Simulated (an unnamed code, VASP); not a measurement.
Si2Mo in VASP and in the unnamed code

File INCAR:

```
PREC = Accurate
ENCUT = 520
EDIFF = 1E-7
ISMEAR = 0
SIGMA = 0.15
LREAL = False
LASPH = True
NELM = 80
ALGO = Normal
ISIF = 2
LWAVE = False
LCHARG = False
GGA = PS
NBANDS = 18
```

Contents of KPOINTS:

```
Automatic mesh
0
Gamma
  18 18 18
```

Contents of POSCAR:

```
Si2Mo
1.0
   -1.5951226549      1.5951226549      3.9109090651
    1.5951226549     -1.5951226549      3.9109090651
    1.5951226549      1.5951226549     -3.9109090651
Si Mo
2 1
Direct
    0.3350567058      0.2867845558     -0.0482721500
    0.6649432942      0.6166711442     -0.0482721500
    0.0000000000      0.0282589543      0.0282589543
```

Input for the unnamed code:

```yaml
crystal:
  lattice:
    - [-1.5951226549, 1.5951226549, 3.9109090651]
    - [1.5951226549, -1.5951226549, 3.9109090651]
    - [1.5951226549, 1.5951226549, -3.9109090651]
  atoms:
    - { symbol: Si, position: [0.3350567058, 0.2867845558, -0.04827215] }
    - { symbol: Si, position: [0.6649432942, 0.6166711442, -0.04827215] }
    - { symbol: Mo, position: [0.0, 0.0282589543, 0.0282589543] }
basis:
  ecutwfc: 420
kpoints:
  mp_grid: { grid: [18, 18, 18] }
hamiltonian:
  xc: pbesol
  pseudopotentials: { kind: paw, paw: { folder: soft_1 } }
scf:
  occupations: { method: gaussian, width: 0.15 }
output:
  forces: true
  stress: true
  eigenvalues: true
```

Change from the starting cell: mode 4 frozen in at -0.154 Å, equal normal strain along x, y and z +0.0000.

Alike in both runs: task single point; functional PBEsol; k mesh 18 × 18 × 18; occupations gaussian, width 0.15 eV; no spin polarisation.

```csv
,VASP,unnamed code
version,VASP 6.6.1,unnamed code
potentials or method,"VASP PAW PBE potentials, release 64 (Si, Mo_sv)","scalar-relativistic, plane waves, PAW"
plane-wave cutoff (eV),520,420
valence electrons in the cell,22,22
```

VASP gave:

- gap on the k mesh at the Fermi level (eV): none
- pressure (GPa): 4.7
- traceless stress, the component that is largest in VASP (GPa): 2.32
- rms of the force components (eV/Å): 1.032

Problem. Which values does the unnamed code return?

Solution. gap on the k mesh at the Fermi level (eV): none; pressure (GPa): 4.3; traceless stress, the component that is largest in VASP (GPa): 2.30; rms of the force components (eV/Å): 1.023.

VASP's potentials were made for PBE, not for PBEsol, and the unnamed code warns of the same on its side. Atom by atom the forces differ by 0.010 eV/Å (rms over components). A gap of «none» marks a metal or a gap that the smearing closes.

Run times:

- unnamed code: 26 s of wall time on 2 threads of an Arm Neoverse V1, started by `dft run input.yaml --threads 2 --pin off --max-ram 4096MiB --backend cpu --events-out ev --progress --plain --runs-dir out`.

Each time is that of a single run on a shared host, so it is rough. A run may also have computed things that aren't shown. The unnamed code was a development build.
